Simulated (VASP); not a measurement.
InO5, 6 atoms in the cell. Symmetry: F-43m, No. 216, cubic system. Conventional cell: a = 6.204 Å, b = 6.204 Å, c = 6.204 Å, α = 90.00°, β = 90.00°, γ = 90.00°. Within 3.4 Å of In (site symmetry -43m) lie 16 O at 2.57 to 2.69 Å. O (site symmetry -43m) has 12 O at 2.57 Å and 4 In at 2.69 Å within 3.4 Å. O (site symmetry 3m) has 9 O at 2.19 to 2.57 Å and 3 In at 2.57 Å within 2.9 Å. The cell was generated, and may not be a known phase.

| Quantity | Value |
| --- | --- |
| Program | VASP 6.6.1 |
| Task | relaxation of cell and atoms |
| Functional | PBE |
| Potentials or basis | VASP PAW PBE potentials, release 64 (In_d, O) |
| Cutoff | 600 eV |
| k mesh | 6 × 6 × 6 |
| Occupations | gaussian, width 0.1 eV |
| Spin | collinear spin, ferromagnetic start |
| Starting moments | [0.0, 1.01, 1.01, 1.01, 1.01, 1.01] μB |
| Dipole correction | no |
| Further INCAR settings | ALGO = Normal; EDIFF = 1e-06; IBRION = 2; EDIFFG = -0.04; NSW = 90; ISIF = 3 |

Potentials or basis: VASP PAW PBE potentials, release 64 (In_d, O).

Launch:

```console
$ cat potpaw_PBE.64/In_d/POTCAR potpaw_PBE.64/O/POTCAR > POTCAR
$ mpirun -np 1 vasp_std > vasp.out
```

Hardware: 1 thread of Intel(R) Xeon(R) 6975P-C (Granite Rapids), on a shared host.

Task: How long does it take, and how much memory?

Result: Wall time 93 s on 1 thread of Intel(R) Xeon(R) 6975P-C (Granite Rapids), on a shared host, peak memory 0.27 GiB. Counts: scf iterations 40, k points 16, ion steps 4.
